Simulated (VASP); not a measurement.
A run of VASP 6.6.1:

The input INCAR:

```
PREC = Accurate ; ENCUT = 600
EDIFF = 1E-6 ; ISMEAR = 0
SIGMA = 0.1 ; LREAL = False
LASPH = True ; NELM = 120
ALGO = Normal ; ISIF = 2
LWAVE = False ; LCHARG = False
GGA = PE ; ISYM = 0
NBANDS = 40 ; GGA_COMPAT = False
KPAR = 4
```

Contents of KPOINTS:

```
Automatic mesh
0
Gamma
  6 6 6
```

Contents of POSCAR:

```
CsMoO6
1.0
    0.0000000000      5.0487495286      5.0487495286
    5.0487495286      0.0000000000      5.0487495286
    5.0487495286      5.0487495286      0.0000000000
Cs Mo O
1 1 6
Direct
    0.0000000000      0.0000000000      0.0000000000
    0.5000000000      0.5000000000      0.5000000000
    0.3133381217      0.3133381217      0.6866618783
    0.6866618783      0.6866618783      0.3133381217
    0.6866618783      0.3133381217      0.3133381217
    0.3133381217      0.6866618783      0.6866618783
    0.3133381217      0.6866618783      0.3133381217
    0.6866618783      0.3133381217      0.6866618783
```

Potentials or basis: VASP PAW PBE potentials, release 64 (Cs_sv, Mo_sv, O).

The run is started by

```bash
$ cat potpaw_PBE.64/Cs_sv/POTCAR potpaw_PBE.64/Mo_sv/POTCAR potpaw_PBE.64/O/POTCAR > POTCAR
$ mpirun -np 4 vasp_std > vasp.out
```

Hardware: 4 MPI ranks on Intel(R) Xeon(R) Platinum 8375C CPU @ 2.90GHz (Ice Lake), on a shared host.

Question: Estimate the wall time of this run.

Answer: Run time: 9.4 min on 4 MPI ranks on Intel(R) Xeon(R) Platinum 8375C CPU @ 2.90GHz (Ice Lake) (shared host), peak memory 1.3 GiB a rank. Counts: scf iterations 21, k points 112.
